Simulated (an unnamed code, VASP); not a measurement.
## La: VASP beside the unnamed code

POSCAR

```
La
1.0
    3.7500000000      0.0000000000      0.0000000000
   -1.8750000000      3.2475952642      0.0000000000
    0.0000000000      0.0000000000      6.0700000000
La
2
Direct
    0.6666666667      0.3333333333      0.7500000000
    0.3333333333      0.6666666667      0.2500000000
```

The input INCAR.step1:

```
SYSTEM = La
  ALGO = Normal
  EDIFF = 1E-5
  ENCUT = 520
  GGA = PE
  ISIF = 2
  ISMEAR = -1
  LASPH = .True.
  LCHARG = .False.
  LREAL = .False.
  LWAVE = .True.
  NBANDS = 18
  NELM = 60
  PREC = Accurate
  SIGMA = 0.05
```

INCAR.step2

```
SYSTEM = La
  AEXX = 0.25
  ALGO = Normal
  EDIFF = 1E-6
  ENCUT = 520
  GGA = PE
  ISIF = 2
  ISMEAR = -1
  ISTART = 1
  LASPH = .True.
  LCHARG = .False.
  LHFCALC = .True.
  LREAL = .False.
  LWAVE = .False.
  NBANDS = 18
  NELM = 60
  PREC = Accurate
  PRECFOCK = Normal
  SIGMA = 0.05
```

File KPOINTS:

```
k-points
0
Gamma
  5 5 3
  0 0 0
```

File input.yaml:

```yaml
crystal:
  lattice:
    - [3.75, 0.0, 0.0]
    - [-1.875, 3.2475952642, 0.0]
    - [0.0, 0.0, 6.07]
  atoms:
    - { symbol: La, position: [0.6666666667, 0.3333333333, 0.75] }
    - { symbol: La, position: [0.3333333333, 0.6666666667, 0.25] }
hamiltonian:
  xc: pbe0
  pseudopotentials: { kind: paw }
kpoints:
  mp_grid: { grid: [5, 5, 3] }
scf:
  occupations: { method: fermi_dirac, width: 0.05 }
  n_extra_bands: 6
output:
  forces: true
  stress: true
  eigenvalues: true
  dos: { projected: true, de: 0.05 }
```

Alike in both runs: functional PBE0; k mesh 5 × 5 × 3; occupations fermi-dirac, width 0.05 eV; no spin polarisation.

|  | VASP | unnamed code |
| --- | --- | --- |
| version | VASP 6.6.1 | unnamed code |
| potentials or method | VASP PAW PBE potentials, release 64 (La) | unnamed-code PAW |
| plane-wave cutoff (eV) | 520 | 420 |
| valence electrons in the cell | 22 | 22 |
| task | single point | projected density of states |

```tsv
	VASP	unnamed code	unnamed code less VASP
gap on the k mesh at the Fermi level (eV)	none	none	-
pressure (GPa)	1.2	1.4	+0.12
traceless stress, the component that is largest in VASP (GPa)	-1.67	-1.72	-0.045
```

A gap of «none» marks a metal or a gap that the smearing closes.

The k mesh is coarse, so the values compare programs but aren't converged. Neither program's run includes spin-orbit coupling. Noted on the unnamed code's run: the magnetic or orbital state may not be the lowest.

Time and hardware:

|  | VASP | unnamed code |
| --- | --- | --- |
| wall time | not given | 28 s |
| run on | 1 core | 2 threads |
| processor | Intel Xeon Platinum 8488C (Sapphire Rapids) | Arm Neoverse V1 |
| launch command | `mpirun -np 1 vasp_std > vasp.out` | `dft run input.yaml --threads 2 --pin off --max-ram 5632MiB --backend cpu --events-out ev --progress --plain --runs-dir out` |

Each run was timed once on a shared host, so it is rough. A time includes anything else that the run computed. The unnamed code was a development build. These times show the scale of the cost.
